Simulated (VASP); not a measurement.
The system is Bi.

```xyz
2
Lattice="2.2574 -1.3033 3.9881 0.0000 2.6066 3.9881 -2.2574 -1.3033 3.9881" Properties=species:S:1:pos:R:3 pbc="T T T"
Bi    0.0000    0.0000    2.7757
Bi    0.0000    0.0000   -2.7757
```

| Item | Value |
| --- | --- |
| Program | VASP 6.6.1 |
| Task | relaxation of cell and atoms |
| Functional | PBE |
| Potentials or basis | VASP PAW PBE potentials, release 64 (Bi_d) |
| Cutoff | 600 eV |
| k mesh | 11 × 11 × 11 |
| Occupations | fermi-dirac, width 0.05 eV |
| Spin | no spin polarisation |

At the start: pressure 2.6 GPa; volume 35.20 Å³/atom.

**Question.** How do energy, volume and symmetry change on relaxing?

**Answer.** Over 12 steps the energy falls by 17.1 meV/atom and the volume is 36.83 Å³/atom (+4.6 %); space group R-3m (No. 166, to 0.1 Å) before and after.

Step by step:
```csv
step,energy change (eV),largest force (eV/Å),pressure (GPa),volume (Å³)
1,0.0000,0.4182,2.64,70.40
2,-0.0206,0.1444,-1.49,76.48
3,-0.0336,0.0554,-0.05,74.04
4,-0.0339,0.0359,-0.11,73.94
5,-0.0341,0.0166,0.01,73.65
6,-0.0342,0.0041,-0.02,73.76
7,-0.0342,0.0058,-0.02,73.77
8,-0.0342,0.0032,-0.01,73.71
9,-0.0342,0.0051,0.06,73.55
10,-0.0342,0.0073,0.04,73.61
11,-0.0342,0.0004,0.02,73.64
12,-0.0342,0.0032,0.00,73.66
```

Final structure:
```
Bi
1.0
     2.29109   -1.32276    4.05073
     0.00000    2.64552    4.05073
    -2.29109   -1.32276    4.05073
Bi
2
Direct
  0.23381 0.23381 0.23381
  0.76619 0.76619 0.76619
```

Timing: the PBE cell relaxation behind this (2 atoms in its input) took 23 min of wall time on one MPI rank of Intel Xeon 6975P-C. Command: `mpirun -np 1 vasp_std > vasp.out`. The host was shared with other jobs, which can slow a run.
